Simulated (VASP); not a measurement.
Here is a VASP 6.6.1 calculation.

The input INCAR:

```
PREC = Accurate ; ENCUT = 500
EDIFF = 1E-6 ; ISMEAR = -1
SIGMA = 0.08 ; LREAL = False
LASPH = True ; NELM = 120
ALGO = Normal ; ISIF = 2
LWAVE = False ; LCHARG = False
GGA = CA ; NBANDS = 18
GGA_COMPAT = False
```

KPOINTS

```
Automatic mesh
0
Gamma
  14 14 14
```

Contents of POSCAR:

```
Ta
1.0
    0.0000000000      2.3107473511      2.3107473511
    2.3107473511      0.0000000000      2.3107473511
    2.3107473511      2.3107473511      0.0000000000
Ta
2
Direct
   -0.1250000000     -0.1250000000     -0.1250000000
    0.1250000000      0.1250000000      0.1250000000
```

Potentials or basis: VASP PAW LDA potentials, release 64 (Ta_pv).

Command:

```console
$ cat potpaw_LDA.64/Ta_pv/POTCAR > POTCAR
$ mpirun -np 1 vasp_std > vasp.out
```

(1) Predict the pressure.

(2) Estimate the band gap on the k mesh.

## Answers

(1) 295.2 GPa.

(2) zero (bands 11 and 12 overlap by 4.62 eV).

Caveat: atoms lie so close that the PAW spheres overlap strongly, which falsifies energies and pressures; the cell stands under pressure; spin-orbit coupling is left out, which moves the levels of the heavy elements.

Timing: the LDA single point behind this (2 atoms in its input) needed 18 s of wall time on one MPI rank of Intel Xeon (Emerald Rapids). The host was shared, so the time is rough.
